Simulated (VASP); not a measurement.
# CoSi2 (fluorite type): single point with r2SCAN

Crystal: CoSi2 (fluorite type).

```
CELL_PARAMETERS angstrom
0.00000 2.26580 2.26580
2.26580 0.00000 2.26580
2.26580 2.26580 0.00000
ATOMIC_POSITIONS crystal
Co 0.00000 0.00000 0.00000
Si 0.25000 0.25000 0.25000
Si 0.75000 0.75000 0.75000
```

| Quantity | Value |
| --- | --- |
| Program | VASP 6.6.1 |
| Task | single point |
| Functional | r2SCAN |
| Potentials or basis | VASP PAW PBE potentials, release 64 (Co, Si) |
| Cutoff | 660 eV |
| k mesh | 11 × 11 × 11 |
| Occupations | fermi-dirac, width 0.05 eV |
| Spin | no spin polarisation |
| Dipole correction | no |
| Further INCAR settings | ALGO = Normal; EDIFF = 1e-06; NBANDS = 16 |

The pressure is 263.4 GPa. The band gap on the k mesh is zero (an odd number of electrons rules out a gap without spin polarisation).

Levels at points of the mesh, in eV from the Fermi level:
```tsv
k point	band 7	band 8	band 9	band 10	band 11	band 12
(0.00, 0.00, 0.00)	3.30	3.30	3.30	6.21	6.21	6.21
```

Wall time 110 s on 1 thread of Intel(R) Xeon(R) Processor (Emerald Rapids), with other jobs on the host, peak memory 0.19 GiB.

Caveat: the cell stands under pressure; the PAW data sets were made with another functional, which shifts forces and pressure a little; an odd number of electrons without spin polarisation forces a metal; a magnetic or distorted state may lie lower. Spin polarisation is off, so any magnetic state and its effect on volume and gap are missing.
